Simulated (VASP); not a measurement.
# Ta5Ti3 (Pm-3m) in VASP: a series of runs, part 2 of 2

VASP 6.6.1. Earlier steps stand in the parts before.

## 3. Single point, PBE

INCAR

```
SYSTEM = Ta5Ti3
PREC     = Accurate       ! precision mode
ENCUT    = 500            ! plane-wave cutoff, eV
EDIFF    = 1E-6           ! SCF threshold, eV
ISMEAR   = 0              ! smearing method
SIGMA    = 0.2            ! smearing width, eV
LREAL    = .FALSE.        ! projectors in reciprocal space
LASPH    = .TRUE.         ! aspherical terms in the spheres
NELM     = 120            ! most SCF steps
ALGO     = Normal         ! electronic algorithm
ISIF     = 2              ! what is computed and relaxed
LWAVE    = .FALSE.        ! write WAVECAR
LCHARG   = .FALSE.        ! write CHGCAR
GGA      = PE             ! functional
NBANDS   = 56             ! bands
GGA_COMPAT= .FALSE.
```

KPOINTS

```
Automatic mesh
0
G
  3 3 3
  0 0 0
```

POSCAR

```
Ta5Ti3
1.0
    5.4129866949      0.0000000000      0.0000000000
    0.0000000000      5.4129866949      0.0000000000
    0.0000000000      0.0000000000      5.4129866949
Ti Ta
3 5
Direct
    0.5000000000      0.0000000000      0.0000000000
    0.0000000000      0.5000000000      0.0000000000
    0.0000000000      0.0000000000      0.5000000000
    0.0000000000      0.5000000000      0.5000000000
    0.5000000000      0.0000000000      0.5000000000
    0.5000000000      0.5000000000      0.0000000000
    0.5000000000      0.5000000000      0.5000000000
    0.0000000000      0.0000000000      0.0000000000
```

Potentials or basis: VASP PAW PBE potentials, release 64 (Ti_sv, Ta_pv).

Command:

```bash
> cat potpaw_PBE.64/Ti_sv/POTCAR potpaw_PBE.64/Ta_pv/POTCAR > POTCAR
> mpirun -np 1 vasp_std > vasp.out
```

OUTCAR:

```text
SYSTEM = Ta5Ti3
   PREC = Accurate
   ENCUT = 500
   EDIFF = 1E-6
   ISMEAR = 0
   LREAL = .FALSE.
   LASPH = .TRUE.
   NELM = 120
   ISIF = 2
   GGA = PE

 ion  position               nearest neighbor table
   1  0.500  0.000  0.000-   5 2.71   6 2.71   8 2.71   5 2.71   6 2.71   8 2.71
   2  0.000  0.500  0.000-   4 2.71   6 2.71   8 2.71   4 2.71   8 2.71   6 2.71
   3  0.000  0.000  0.500-   4 2.71   5 2.71   8 2.71   8 2.71   4 2.71   5 2.71
   4  0.000  0.500  0.500-   2 2.71   3 2.71   7 2.71   2 2.71   3 2.71   7 2.71
   5  0.500  0.000  0.500-   1 2.71   3 2.71   7 2.71   1 2.71   7 2.71   3 2.71
   6  0.500  0.500  0.000-   1 2.71   2 2.71   7 2.71   7 2.71   1 2.71   2 2.71
   7  0.500  0.500  0.500-   4 2.71   5 2.71   6 2.71   6 2.71   5 2.71   4 2.71
   8  0.000  0.000  0.000-   1 2.71   2 2.71   3 2.71   3 2.71   2 2.71   1 2.71

  LATTYP: Found a simple cubic cell.
 ALAT       =     5.4129866949

  Lattice vectors:

 A1 = (   5.4129866949,   0.0000000000,   0.0000000000)
 A2 = (   0.0000000000,   5.4129866949,   0.0000000000)
 A3 = (   0.0000000000,   0.0000000000,   5.4129866949)

Analysis of symmetry for initial positions (statically):
=====================================================================
 Subroutine PRICEL returns:
 Original cell was already a primitive cell.

 Routine SETGRP: Setting up the symmetry group for a
 simple cubic supercell.

 Subroutine GETGRP returns: Found 48 space group operations
 (whereof 48 operations were pure point group operations)
 out of a pool of 48 trial point group operations.

The static configuration has the point symmetry O_h .

Analysis of symmetry for dynamics (positions and initial velocities):
=====================================================================
 Subroutine PRICEL returns:
 Original cell was already a primitive cell.

 Routine SETGRP: Setting up the symmetry group for a
 simple cubic supercell.

 Subroutine GETGRP returns: Found 48 space group operations
 (whereof 48 operations were pure point group operations)
 out of a pool of 48 trial point group operations.

The dynamic configuration has the point symmetry O_h .

 Subroutine INISYM returns: Found 48 space group operations
 (whereof 48 operations are pure point group operations),
 and found     1 'primitive' translations

----------------------------------------------------------------------------------------

                                     Primitive cell

  volume of cell :     158.6028

  direct lattice vectors                    reciprocal lattice vectors
     5.412986695  0.000000000  0.000000000     0.184740894  0.000000000  0.000000000
     0.000000000  5.412986695  0.000000000     0.000000000  0.184740894  0.000000000
     0.000000000  0.000000000  5.412986695     0.000000000  0.000000000  0.184740894

  length of vectors
     5.412986695  5.412986695  5.412986695     0.184740894  0.184740894  0.184740894

  position of ions in fractional coordinates (direct lattice)
     0.500000000  0.000000000  0.000000000
     0.000000000  0.500000000  0.000000000
[... 40 lines left out ...]
 ===========================================

 Found      4 irreducible k-points:

 Following reciprocal coordinates:
            Coordinates               Weight
  0.000000  0.000000  0.000000      1.000000
  0.333333  0.000000  0.000000      6.000000
  0.333333  0.333333  0.000000     12.000000
  0.333333  0.333333  0.333333      8.000000
   k-points           NKPTS =      4   k-points in BZ     NKDIM =      4   number of bands    NBANDS=     56
   number of dos      NEDOS =    301   number of ions     NIONS =      8
   total plane-waves  NPLWV =  64000
   dimension x,y,z NGX =    40 NGY =   40 NGZ =   40
   dimension x,y,z NGXF=    80 NGYF=   80 NGZF=   80
   ions per type =               3   5
   NGX,Y,Z   is equivalent  to a cutoff of  12.28, 12.28, 12.28 a.u.
   NGXF,Y,Z  is equivalent  to a cutoff of  24.57, 24.57, 24.57 a.u.
 SYSTEM =  Ta5Ti3
   PREC   = accura    normal or accurate (medium, high low for compatibility)
   ISTART =      0    job   : 0-new  1-cont  2-samecut
   ICHARG =      2    charge: 1-file 2-atom 10-const
   ISPIN  =      1    spin polarized calculation?
   LNONCOLLINEAR =      F non collinear calculations
   LSORBIT =      F    spin-orbit coupling
   LASPH  =      T    aspherical Exc in radial PAW
   ENCUT  =  500.0 eV  36.75 Ry    6.06 a.u.   9.87  9.87  9.87*2*pi/ulx,y,z
   NELM   =    120;   NELMIN=  2; NELMDL= -5     # of ELM steps
   EDIFF  = 0.1E-05   stopping-criterion for ELM
   LREAL  =      F    real-space projection
   EDIFFG = 0.1E-04   stopping-criterion for IOM
   NSW    =      0    number of steps for IOM
   IBRION =     -1    ionic relax: 0-MD 1-quasi-New 2-CG
   NFREE  =      0    steps in history (QN), initial steepest desc. (CG)
   ISIF   =      2    stress and relaxation
   ISYM   =      2    0-nonsym 1-usesym 2-fastsym
   POTIM  = 0.5000    time-step for ionic-motion
   TEBEG  =    0.0;   TEEND  =   0.0 temperature during run
   PSTRESS=    0.0 pullay stress
   NELECT =      91.0000    total number of electrons
   NUPDOWN=      -1.0000    fix difference up-down
   EMIN   =  10.00;   EMAX   =-10.00  energy-range for DOS
   EFERMI =   0.00;   METHOD = LEGACY
   ISMEAR =     0;   SIGMA  =   0.20  broadening in eV -4-tet -1-fermi 0-gaus
   EFERMI_NEDOS =   21; number of points for ismear=-14 and -15
   IALGO  =     38    algorithm
   IMIX   =      4    mixing-type and parameters
     AMIX     =   0.40;   BMIX     =  1.00
     AMIX_MAG =   1.60;   BMIX_MAG =  1.00
  volume/ion in A,a.u.               =      19.83       133.79
  Fermi-wavevector in a.u.,A,eV,Ry     =   1.360353  2.570695 25.178407  1.850561
  Thomas-Fermi vector in A             =   2.487023
   LORBIT       =      0    0 simple, 1 ext, 2 COOP (PROOUT), +10 PAW based schemes
   GGA     = PE    functional components
   LHFCALC =     F    Hartree Fock is set to
   AEXX    =    0.0000 exact exchange contribution
   IVDW    =     0    specifies the selected vdW correction
   LEPSILON=     F    determine dielectric tensor
   LRPA    =     F    only Hartree local field effects (RPA)
 non-spin polarized calculation
 Gauss-broadening in eV      SIGMA  =   0.20
  energy-cutoff  :      500.00
  volume of cell :      158.60
 maximum number of plane-waves:      4032
 NGX is ok and might be reduce to    40

 number of electron      91.0000031 magnetization

 Free energy of the ion-electron system (eV)
  ---------------------------------------------------
  ext. energy  EPLUGINS =         0.00000000
  ---------------------------------------------------
  free energy    TOTEN  =       -74.08340320 eV

  energy without entropy =      -73.77276046  energy(sigma->0) =      -73.92808183

 E-fermi :   5.4264     XC(G=0): -11.5665

 val. band max:        5.4083327270   @ k =   0.0000   0.0000   0.0000
 cond. band min:       5.5131962021   @ k =   0.3333   0.3333   0.0000
 fundamental gap:      0.1048634750
 Fermi energy:         5.4264440828

 k-point     1 :       0.0000    0.0000    0.0000
  band No.  band energies     occupation
      1     -50.8703      2.00000
      2     -50.8676      2.00000
      3     -50.8676      2.00000
      4     -28.9603      2.00000
      5     -28.9603      2.00000
      6     -28.9603      2.00000
[... 225 lines left out ...]
     55       7.2002      0.00000
     56       7.2688      0.00000

------------------------ aborting loop because EDIFF is reached ----------------------------------------

  FORCE on cell =-STRESS in cart. coord.  units (eV):
  Direction    XX          YY          ZZ          XY          YZ          ZX
  --------------------------------------------------------------------------------------
  -------------------------------------------------------------------------------------
  Total       -0.0604177     -0.0604177     -0.0604177      0.0000000     -0.0000000      0.0000000
  in kB       -0.6103285     -0.6103285     -0.6103285      0.0000000     -0.0000000      0.0000000
  external PRESSURE =      -0.6103285 kB  Pullay stress =       0.0000000 kB

 VOLUME and BASIS-vectors are now :
 -----------------------------------------------------------------------------
  energy-cutoff  :      500.00
  volume of cell :      158.60
      direct lattice vectors                 reciprocal lattice vectors
     5.412986695  0.000000000  0.000000000     0.184740894  0.000000000  0.000000000
     0.000000000  5.412986695  0.000000000     0.000000000  0.184740894  0.000000000
     0.000000000  0.000000000  5.412986695     0.000000000  0.000000000  0.184740894

 POSITION                                       TOTAL-FORCE (eV/Angst)
 -----------------------------------------------------------------------------------
      2.70649      0.00000      0.00000         0.000000      0.000000      0.000000
      0.00000      2.70649      0.00000         0.000000      0.000000      0.000000
      0.00000      0.00000      2.70649         0.000000      0.000000      0.000000
      0.00000      2.70649      2.70649         0.000000      0.000000      0.000000
      2.70649      0.00000      2.70649         0.000000      0.000000      0.000000
      2.70649      2.70649      0.00000         0.000000      0.000000      0.000000
      2.70649      2.70649      2.70649         0.000000      0.000000      0.000000
      0.00000      0.00000      0.00000         0.000000      0.000000      0.000000
 -----------------------------------------------------------------------------------
    total drift:                                0.000000      0.000000     -0.000000

  FREE ENERGIE OF THE ION-ELECTRON SYSTEM (eV)
  ---------------------------------------------------
  free  energy   TOTEN  =       -74.0834031952 eV

  energy  without entropy=      -73.7727604628  energy(sigma->0) =      -73.92808183
```

It took 82 s on 1 thread of Intel Xeon 8481C, shared host; peak memory 0.25 GiB.

What came out:

* Free energy: -74.0834 eV
* Pressure: -0.1 GPa
* Band gap on the k mesh: zero (an odd number of electrons rules out a gap without spin polarisation)

Levels at points of the mesh, in eV from the Fermi level:
```csv
k point,band 42,band 43,band 44,band 45,band 46,band 47,band 48,band 49,band 50,band 51
"(0.00, 0.00, 0.00)",-0.90,-0.68,-0.65,-0.65,-0.02,-0.02,-0.02,2.16,2.16,2.16
```

Caveat: the k points lie up to 0.39 Å⁻¹ apart, too coarse for converged energies and pressures of a metal; spin-orbit coupling is left out, which moves the levels of the heavy elements.

The gap in the log of VASP goes by the Fermi energy; the results here count the filled bands.